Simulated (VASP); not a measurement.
Here is a VASP 6.6.1 calculation.

INCAR

```
SYSTEM = Mg2SO
  ALGO = Normal
  EDIFF = 1E-6
  ENCUT = 600
  GGA = PE
  GGA_COMPAT = .False.
  ISIF = 2
  ISMEAR = 0
  LASPH = .True.
  LCHARG = .False.
  LREAL = .False.
  LWAVE = .False.
  NBANDS = 16
  NELM = 120
  PREC = Accurate
  SIGMA = 0.01
```

File KPOINTS:

```
k-points
0
Gamma
  4 4 2
  0 0 0
```

File POSCAR:

```
Mg2SO
1.0
    3.6748652521      0.0000000000      0.0000000000
    0.0000000000      3.6748652521      0.0000000000
    0.0000000000      0.0000000000      4.8839684028
O Mg S
1 2 1
Direct
    0.0000000000      0.0000000000      0.0000000000
    0.0000000000      0.5000000000      0.8113170196
    0.5000000000      0.0000000000      0.1886829804
    0.5000000000      0.5000000000      0.5000000000
```

Potentials or basis: VASP PAW PBE potentials, release 64 (O, Mg, S).

The run is started by

```bash
$ cat potpaw_PBE.64/O/POTCAR potpaw_PBE.64/Mg/POTCAR potpaw_PBE.64/S/POTCAR > POTCAR
$ mpirun -np 1 vasp_std > vasp.out
```

Q: What does it give for the pressure?

A: 1.8 GPa.

Q: Predict the band gap on the k mesh.

A: 1.58 eV (least direct gap 1.74 eV).

Q: Predict the largest force.

A: 0.065 eV/Å.

Forces on the atoms (eV/Å):
```
O    0.000  0.000  0.000
Mg   0.000  0.000 -0.065
Mg   0.000  0.000  0.065
S    0.000  0.000  0.000
```

Caveat: the k points lie up to 0.64 Å⁻¹ apart. A k mesh can miss the band edges.

The PBE single point behind this (4 atoms in its input) took 20 s of wall time on one MPI rank of Intel Xeon Platinum 8488C (Sapphire Rapids). The host was shared with other jobs.
